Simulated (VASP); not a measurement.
A run of VASP 6.6.1:

File INCAR:

```
PREC     = Accurate       # precision mode
ENCUT    = 600            # plane-wave cutoff, eV
EDIFF    = 1E-6           # SCF threshold, eV
ISMEAR   = 0              # smearing method
SIGMA    = 0.15           # smearing width, eV
LREAL    = F              # projectors in reciprocal space
LASPH    = T              # aspherical terms in the spheres
NELM     = 120            # most SCF steps
ALGO     = Normal         # electronic algorithm
ISIF     = 2              # what is computed and relaxed
LWAVE    = F              # write WAVECAR
LCHARG   = F              # write CHGCAR
GGA      = PE             # functional
NBANDS   = 26             # bands
GGA_COMPAT= F
```

File KPOINTS:

```
regular mesh
0
Gamma
  4 4 4
```

File POSCAR:

```
Nb2SiO
1.0
    4.2007428526      0.0000000000      0.0000000000
    0.0000000000      4.2007428526      0.0000000000
    0.0000000000      0.0000000000      3.4042098589
Nb Si O
2 1 1
Direct
    0.0000000000      0.5000000000      0.5000000000
    0.5000000000      0.0000000000      0.5000000000
    0.0000000000      0.0000000000      0.0000000000
    0.5000000000      0.5000000000      0.5000000000
```

Potentials or basis: VASP PAW PBE potentials, release 64 (Nb_sv, Si, O).

Command:

```console
$ cat potpaw_PBE.64/Nb_sv/POTCAR potpaw_PBE.64/Si/POTCAR potpaw_PBE.64/O/POTCAR > POTCAR
$ mpirun -np 1 vasp_std > vasp.out
```

Hardware: 1 thread of Intel Xeon 8481C (shared host).

Problem. Estimate the wall time of this run.

Solution. It took 39 s on 1 thread of Intel Xeon 8481C, with other jobs on the host, peak memory 0.2 GiB. Counts: scf iterations 14, k points 18.
